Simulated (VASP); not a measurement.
# Zr2N (P4_2/mnm) in VASP: single point with r2SCAN

Aim: the single point of Zr2N with r2SCAN.

Everything below comes from runs of VASP 6.6.1. Logs are shortened: lines on timing, memory, paths and dates and some standing lists are left out, and cuts for length are marked.

## 1. The cell of the first run

It takes space group P4_2/mnm (No. 136, tetragonal). The conventional cell has a = 5.580 Å, b = 5.580 Å, c = 3.399 Å, α = 90.00°, β = 90.00°, γ = 90.00°. Zr (site symmetry m2m) has 3 N at 2.34 Å and 11 Zr at 3.21 to 3.40 Å within 3.4 Å. N (site symmetry mmm) has 6 Zr at 2.34 Å within 3.1 Å.

## 2. Single point, r2SCAN (strain +0.030 along x and y, +0.030 along z)

The input, POSCAR:

```
Zr2N
1.0
    5.5795640275      0.0000000000      0.0000000000
    0.0000000000      5.5795640275      0.0000000000
    0.0000000000      0.0000000000      3.3994578139
Zr N
4 2
Direct
    0.2965720823      0.2965720823      0.0000000000
    0.7034279177      0.7034279177      0.0000000000
    0.7965720823      0.2034279177      0.5000000000
    0.2034279177      0.7965720823      0.5000000000
    0.0000000000      0.0000000000      0.0000000000
    0.5000000000      0.5000000000      0.5000000000
```

The input, INCAR.step1:

```
ALGO = Normal ; EDIFF = 1E-4
ENCUT = 520 ; GGA = PE
ISMEAR = 0 ; LASPH = True
LCHARG = False ; LREAL = False
LWAVE = True ; NBANDS = 38
NELM = 80 ; PREC = Accurate
SIGMA = 0.15
```

The input, INCAR.step2:

```
ALGO = Normal ; EDIFF = 1E-7
ENCUT = 520 ; ISIF = 2
ISMEAR = 0 ; ISTART = 1
LASPH = True ; LCHARG = True
LELF = True ; LMIXTAU = True
LREAL = False ; LVHAR = True
LWAVE = False ; METAGGA = R2SCAN
NBANDS = 38 ; NELM = 80
PREC = Accurate ; SIGMA = 0.15
```

The input, KPOINTS:

```
k-points
0
Gamma
  10 10 14
```

Potentials or basis: VASP PAW PBE potentials, release 64 (Zr_sv, N).

Run with:

```console
cat potpaw_PBE.64/Zr_sv/POTCAR potpaw_PBE.64/N/POTCAR > POTCAR
cp INCAR.step1 INCAR
mpirun -np 1 vasp_std > vasp.out
cp INCAR.step2 INCAR
mpirun -np 1 vasp_std > vasp.out
```

OUTCAR:

```text
EDIFF = 1E-7
   ENCUT = 520
   ISIF = 2
   ISMEAR = 0
   ISTART = 1
   LASPH = True
   LREAL = False
   METAGGA = R2SCAN
   NELM = 80
   PREC = Accurate

 ion  position               nearest neighbor table
   1  0.297  0.297  0.000-   6 2.34   6 2.34   5 2.34   2 3.21   4 3.31   3 3.31   4 3.31   3 3.31
                             4 3.31   4 3.31   3 3.31   3 3.31
   2  0.703  0.703  0.000-   6 2.34   6 2.34   5 2.34   1 3.21   4 3.31   3 3.31   4 3.31   3 3.31
                             3 3.31   3 3.31   4 3.31   4 3.31
   3  0.797  0.203  0.500-   5 2.34   5 2.34   6 2.34   4 3.21   1 3.31   1 3.31   2 3.31   2 3.31
                             2 3.31   2 3.31   1 3.31   1 3.31
   4  0.203  0.797  0.500-   5 2.34   5 2.34   6 2.34   3 3.21   1 3.31   1 3.31   2 3.31   2 3.31
                             1 3.31   1 3.31   2 3.31   2 3.31
   5  0.000  0.000  0.000-   3 2.34   4 2.34   3 2.34   4 2.34   1 2.34   2 2.34
   6  0.500  0.500  0.500-   1 2.34   2 2.34   1 2.34   2 2.34   3 2.34   4 2.34

  LATTYP: Found a simple tetragonal cell.
 ALAT       =     5.5795640275
 C/A-ratio  =     0.6092694334

  Lattice vectors:

 A1 = (   5.5795640275,   0.0000000000,   0.0000000000)
 A2 = (   0.0000000000,   5.5795640275,   0.0000000000)
 A3 = (   0.0000000000,   0.0000000000,   3.3994578139)

Analysis of symmetry for initial positions (statically):
=====================================================================
 Subroutine PRICEL returns:
 Original cell was already a primitive cell.

 Routine SETGRP: Setting up the symmetry group for a
 simple tetragonal supercell.

 Subroutine GETGRP returns: Found 16 space group operations
 (whereof  8 operations were pure point group operations)
 out of a pool of 16 trial point group operations.

The static configuration has the point symmetry D_2h.
 The point group associated with its full space group is D_4h.

Analysis of symmetry for dynamics (positions and initial velocities):
=====================================================================
 Subroutine PRICEL returns:
 Original cell was already a primitive cell.

 Routine SETGRP: Setting up the symmetry group for a
 simple tetragonal supercell.

 Subroutine GETGRP returns: Found 16 space group operations
 (whereof  8 operations were pure point group operations)
 out of a pool of 16 trial point group operations.

The dynamic configuration has the point symmetry D_2h.
 The point group associated with its full space group is D_4h.

 Subroutine INISYM returns: Found 16 space group operations
 (whereof  8 operations are pure point group operations),
 and found     1 'primitive' translations

----------------------------------------------------------------------------------------

                                     Primitive cell

  volume of cell :     105.8303

  direct lattice vectors                    reciprocal lattice vectors
     5.579564028  0.000000000  0.000000000     0.179225473  0.000000000  0.000000000
     0.000000000  5.579564028  0.000000000     0.000000000  0.179225473  0.000000000
     0.000000000  0.000000000  3.399457814     0.000000000  0.000000000  0.294164556

  length of vectors
     5.579564028  5.579564028  3.399457814     0.179225473  0.179225473  0.294164556

  position of ions in fractional coordinates (direct lattice)
     0.296572082  0.296572082  0.000000000
     0.703427918  0.703427918  0.000000000
     0.796572082  0.203427918  0.500000000
     0.203427918  0.796572082  0.500000000
     0.000000000  0.000000000  0.000000000
     0.500000000  0.500000000  0.500000000

  ion indices of the primitive-cell ions
   primitive index   ion index
                 1           1
                 2           2
                 3           3
                 4           4
                 5           5
                 6           6

----------------------------------------------------------------------------------------

 KPOINTS: k-points

Automatic generation of k-mesh.
 Grid dimensions read from file:
 generate k-points for:   10   10   14

 Generating k-lattice:

  Cartesian coordinates                     Fractional coordinates (reciprocal lattice)
     0.017922547  0.000000000  0.000000000     0.100000000  0.000000000  0.000000000
     0.000000000  0.017922547  0.000000000     0.000000000  0.100000000  0.000000000
     0.000000000  0.000000000  0.021011754     0.000000000  0.000000000  0.071428571

  Length of vectors
     0.017922547  0.017922547  0.021011754

  Shift w.r.t. Gamma in fractional coordinates (k-lattice)
     0.000000000  0.000000000  0.000000000

 Subroutine IBZKPT returns following result:
 ===========================================

 Found    168 irreducible k-points:

 Following reciprocal coordinates:
            Coordinates               Weight
  0.000000  0.000000  0.000000      1.000000
  0.100000  0.000000  0.000000      4.000000
  0.200000  0.000000  0.000000      4.000000
  0.300000  0.000000  0.000000      4.000000
  0.400000  0.000000  0.000000      4.000000
  0.500000  0.000000  0.000000      2.000000
[... 16 lines left out ...]
  0.100000  0.000000  0.071429      8.000000
  0.200000  0.000000  0.071429      8.000000
 [... further k-points ...]
   k-points           NKPTS =    168   k-points in BZ     NKDIM =    168   number of bands    NBANDS=     38
   number of dos      NEDOS =    301   number of ions     NIONS =      6
   total plane-waves  NPLWV =  49392
   dimension x,y,z NGX =    42 NGY =   42 NGZ =   28
   dimension x,y,z NGXF=    84 NGYF=   84 NGZF=   56
   ions per type =               4   2
   NGX,Y,Z   is equivalent  to a cutoff of  12.51, 12.51, 13.69 a.u.
   NGXF,Y,Z  is equivalent  to a cutoff of  25.03, 25.03, 27.39 a.u.
 SYSTEM =  unknown system
   PREC   = accura    normal or accurate (medium, high low for compatibility)
   ISTART =      1    job   : 0-new  1-cont  2-samecut
   ICHARG =      0    charge: 1-file 2-atom 10-const
   ISPIN  =      1    spin polarized calculation?
   LNONCOLLINEAR =      F non collinear calculations
   LSORBIT =      F    spin-orbit coupling
   LASPH  =      T    aspherical Exc in radial PAW
   ENCUT  =  520.0 eV  38.22 Ry    6.18 a.u.  10.37 10.37  6.32*2*pi/ulx,y,z
   NELM   =     80;   NELMIN=  2; NELMDL=  0     # of ELM steps
   EDIFF  = 0.1E-06   stopping-criterion for ELM
   LREAL  =      F    real-space projection
   EDIFFG = 0.1E-05   stopping-criterion for IOM
   NSW    =      0    number of steps for IOM
   IBRION =     -1    ionic relax: 0-MD 1-quasi-New 2-CG
   NFREE  =      0    steps in history (QN), initial steepest desc. (CG)
   ISIF   =      2    stress and relaxation
   ISYM   =      2    0-nonsym 1-usesym 2-fastsym
   POTIM  = 0.5000    time-step for ionic-motion
   TEBEG  =    0.0;   TEEND  =   0.0 temperature during run
   PSTRESS=    0.0 pullay stress
   NELECT =      58.0000    total number of electrons
   NUPDOWN=      -1.0000    fix difference up-down
   EMIN   =  10.00;   EMAX   =-10.00  energy-range for DOS
   EFERMI =   0.00;   METHOD = LEGACY
   ISMEAR =     0;   SIGMA  =   0.15  broadening in eV -4-tet -1-fermi 0-gaus
   EFERMI_NEDOS =   21; number of points for ismear=-14 and -15
   IALGO  =     38    algorithm
   IMIX   =      4    mixing-type and parameters
     AMIX     =   0.40;   BMIX     =  1.00
     AMIX_MAG =   1.60;   BMIX_MAG =  1.00
  volume/ion in A,a.u.               =      17.64       119.03
  Fermi-wavevector in a.u.,A,eV,Ry     =   1.339720  2.531704 24.420419  1.794850
  Thomas-Fermi vector in A             =   2.468090
   LORBIT       =      0    0 simple, 1 ext, 2 COOP (PROOUT), +10 PAW based schemes
   METAGGA = R2SCAN    functional components
   LHFCALC =     F    Hartree Fock is set to
   AEXX    =    0.0000 exact exchange contribution
   IVDW    =     0    specifies the selected vdW correction
   LEPSILON=     F    determine dielectric tensor
   LRPA    =     F    only Hartree local field effects (RPA)
 non-spin polarized calculation
 Gauss-broadening in eV      SIGMA  =   0.15
  energy-cutoff  :      520.00
  volume of cell :      105.83
 maximum number of plane-waves:      2932
 NGX is ok and might be reduce to    42

 number of electron      57.9999994 magnetization

 Free energy of the ion-electron system (eV)
  ---------------------------------------------------
  ext. energy  EPLUGINS =         0.00000000
  ---------------------------------------------------
  free energy    TOTEN  =      -117.34677465 eV

  energy without entropy =     -117.31579111  energy(sigma->0) =     -117.33128288

 E-fermi :   8.8024     XC(G=0): -12.0847

 val. band max:        8.8020684512   @ k =   0.3000   0.0000   0.2143
 cond. band min:       8.8030681209   @ k =   0.3000   0.1000   0.2143
 fundamental gap:      0.0009996697
 Fermi energy:         8.8024018038

 k-point     1 :       0.0000    0.0000    0.0000
  band No.  band energies     occupation
      1     -41.9593      2.00000
      2     -41.8608      2.00000
      3     -41.8608      2.00000
      4     -41.8200      2.00000
      5     -19.8970      2.00000
      6     -19.4958      2.00000
[... 30 lines left out ...]
     37      11.4748      0.00000
     38      11.4748      0.00000

 k-point     2 :       0.1000    0.0000    0.0000
  band No.  band energies     occupation
      1     -41.9571      2.00000
      2     -41.8636      2.00000
      3     -41.8596      2.00000
      4     -41.8206      2.00000
      5     -19.8842      2.00000
      6     -19.4914      2.00000
[... 30 lines left out ...]
     37      11.4799      0.00000
     38      11.6476      0.00000

 k-point     3 :       0.2000    0.0000    0.0000
  band No.  band energies     occupation
      1     -41.9506      2.00000
      2     -41.8715      2.00000
      3     -41.8563      2.00000
      4     -41.8227      2.00000
      5     -19.8476      2.00000
      6     -19.4728      2.00000
[... 30 lines left out ...]
     37      11.4502      0.00000
[... 781 lines left out ...]
 k-point    23 :       0.1000    0.0000    0.0714
  band No.  band energies     occupation
      1     -41.9541      2.00000
      2     -41.8623      2.00000
      3     -41.8584      2.00000
      4     -41.8210      2.00000
      5     -19.8729      2.00000
      6     -19.4832      2.00000
[... 30 lines left out ...]
     37      11.4233      0.00000
     38      11.7222      0.00000

 k-point    24 :       0.2000    0.0000    0.0714
  band No.  band energies     occupation
      1     -41.9478      2.00000
      2     -41.8701      2.00000
      3     -41.8552      2.00000
      4     -41.8229      2.00000
      5     -19.8369      2.00000
      6     -19.4662      2.00000
[... 30 lines left out ...]
     37      11.4602      0.00000
     38      12.0022      0.00000

 [... further k-points ...]

------------------------ aborting loop because EDIFF is reached ----------------------------------------

  FORCE on cell =-STRESS in cart. coord.  units (eV):
  Direction    XX          YY          ZZ          XY          YZ          ZX
  --------------------------------------------------------------------------------------
  -------------------------------------------------------------------------------------
  Total       -8.9226816     -8.9226816     -9.3023686      0.0000000      0.0000000      0.0000000
  in kB     -135.0814733   -135.0814733   -140.8295982      0.0000000      0.0000000      0.0000000
  external PRESSURE =    -136.9975150 kB  Pullay stress =       0.0000000 kB

 VOLUME and BASIS-vectors are now :
 -----------------------------------------------------------------------------
  energy-cutoff  :      520.00
  volume of cell :      105.83
      direct lattice vectors                 reciprocal lattice vectors
     5.579564028  0.000000000  0.000000000     0.179225473  0.000000000  0.000000000
     0.000000000  5.579564028  0.000000000     0.000000000  0.179225473  0.000000000
     0.000000000  0.000000000  3.399457814     0.000000000  0.000000000  0.294164556

 POSITION                                       TOTAL-FORCE (eV/Angst)
 -----------------------------------------------------------------------------------
      1.65474      1.65474      0.00000         0.103275      0.103275      0.000000
      3.92482      3.92482      0.00000        -0.103275     -0.103275     -0.000000
      4.44452      1.13504      1.69973         0.103275     -0.103275     -0.000000
      1.13504      4.44452      1.69973        -0.103275      0.103275      0.000000
      0.00000      0.00000      0.00000         0.000000      0.000000      0.000000
      2.78978      2.78978      1.69973         0.000000      0.000000      0.000000
 -----------------------------------------------------------------------------------
    total drift:                               -0.000000      0.000000      0.000000

  FREE ENERGIE OF THE ION-ELECTRON SYSTEM (eV)
  ---------------------------------------------------
  free  energy   TOTEN  =      -117.3467746500 eV

  energy  without entropy=     -117.3157911123  energy(sigma->0) =     -117.33128288
```

Run time: 59 min. Hardware: 1 thread of Oxide Virtual Turin-like, shared host; peak memory 0.56 GiB.

Results:

| Property | Result |
| --- | --- |
| Free energy | -117.3468 eV |
| Pressure | -13.7 GPa |
| Largest force | 0.146 eV/Å |
| Band gap on the k mesh | zero (bands 29 and 30 overlap by 2.37 eV) |

Forces on the atoms (eV/Å):
```
Zr   0.103  0.103  0.000
Zr  -0.103 -0.103  0.000
Zr   0.103 -0.103  0.000
Zr  -0.103  0.103  0.000
N    0.000  0.000  0.000
N    0.000  0.000  0.000
```

Caveat: the cell differs from its parent crystal (strain +0.030 along x and y, +0.030 along z); the cell stands under tension; the PAW data sets were made with another functional, which shifts forces and pressure a little.
